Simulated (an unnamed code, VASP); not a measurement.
## Al3Pt: VASP beside the unnamed code

The input INCAR:

```
SYSTEM = Al3Pt
PREC = Accurate ; ENCUT = 600
EDIFF = 1E-6 ; ISMEAR = 0
SIGMA = 0.1 ; LREAL = .False.
LASPH = .True. ; NELM = 60
ALGO = Normal ; ISIF = 3
LWAVE = .False. ; LCHARG = .False.
GGA = PE ; IBRION = 2
NSW = 90 ; EDIFFG = -0.04
```

Contents of KPOINTS:

```
regular mesh
0
Gamma
  6 6 6
  0 0 0
```

File POSCAR:

```
Al3Pt
1.0
    2.1930378200      1.2661509800      4.3795192600
   -2.1930378200      1.2661509800      4.3795192600
    0.0000000000     -2.5323019500      4.3795192600
Al Pt
3 1
Direct
    0.0000000000      0.0000000000      0.5000000000
    0.5000000000      0.0000000000      0.0000000000
    0.0000000000      0.5000000000      0.0000000000
    0.5000000000      0.5000000000      0.5000000000
```

Input for the unnamed code:

```yaml
crystal:
  lattice:
    - [2.19303782, 1.26615098, 4.37951926]
    - [-2.19303782, 1.26615098, 4.37951926]
    - [0.0, -2.53230195, 4.37951926]
  atoms:
    - { symbol: Al, position: [0.0, 0.0, 0.5] }
    - { symbol: Al, position: [0.5, 0.0, 0.0] }
    - { symbol: Al, position: [0.0, 0.5, 0.0] }
    - { symbol: Pt, position: [0.5, 0.5, 0.5] }
basis:
  ecutwfc: 420
kpoints:
  mp_grid: { grid: [6, 6, 6] }
hamiltonian:
  xc: pbe
scf:
  occupations: { method: gaussian, width: 0.1 }
  lower_state_search: "off"
output:
  forces: true
  stress: true
  eigenvalues: true
relax:
  adjacent_minimum: "off"
  f_tol: 0.04
  max_steps: 70
  cell: { stress_tol: 0.4 }
```

Alike in both runs: task relaxation of cell and atoms; functional PBE; k mesh 6 × 6 × 6; occupations gaussian, width 0.1 eV; no spin polarisation.

|  | VASP | unnamed code |
| --- | --- | --- |
| version | VASP 6.6.1 | unnamed code |
| potentials or method | VASP PAW PBE potentials, release 64 (Al, Pt), cutoff 600 eV | scalar-relativistic, plane waves, PAW |
| valence electrons in the cell | 19 | 27 |

```tsv
	VASP	unnamed code	unnamed code less VASP
gap on the k mesh at the Fermi level, each at its own relaxed structure (eV)	none	none	-
relaxed volume (Å³/atom)	15.27	15.29	+0.015
relaxed length of the cell vector where the two differ most (Å)	3.940	3.942	+0.0014
```

A gap of «none» marks a metal or a gap that the smearing closes. VASP's potentials hold 19 valence electrons a cell and the unnamed code's 27, so a difference there can come from the potentials and not from the codes.

Neither program's run includes spin-orbit coupling. Noted on VASP's run: the volume moved by over 15 %; too few bands were computed for a metal, which touches its energy and stress.

Cost of the runs:

|  | VASP | unnamed code |
| --- | --- | --- |
| wall time | not given | 128 s |
| run on | 1 core | 1 thread |
| processor | Intel Xeon 8259CL | Intel Xeon at 2.5 GHz (Skylake/Cascade Lake) |
| launch command | `mpirun -np 1 vasp_std > vasp.out` | `dft run input.yaml --threads 1 --pin off --max-ram 2560MiB --backend cpu --events-out ev --progress --plain --runs-dir out` |

Each run was timed once on a shared host, so it is rough. The unnamed code's time covers its whole relaxation, of 20 steps. The unnamed code was a development build. These times show the scale of the cost.
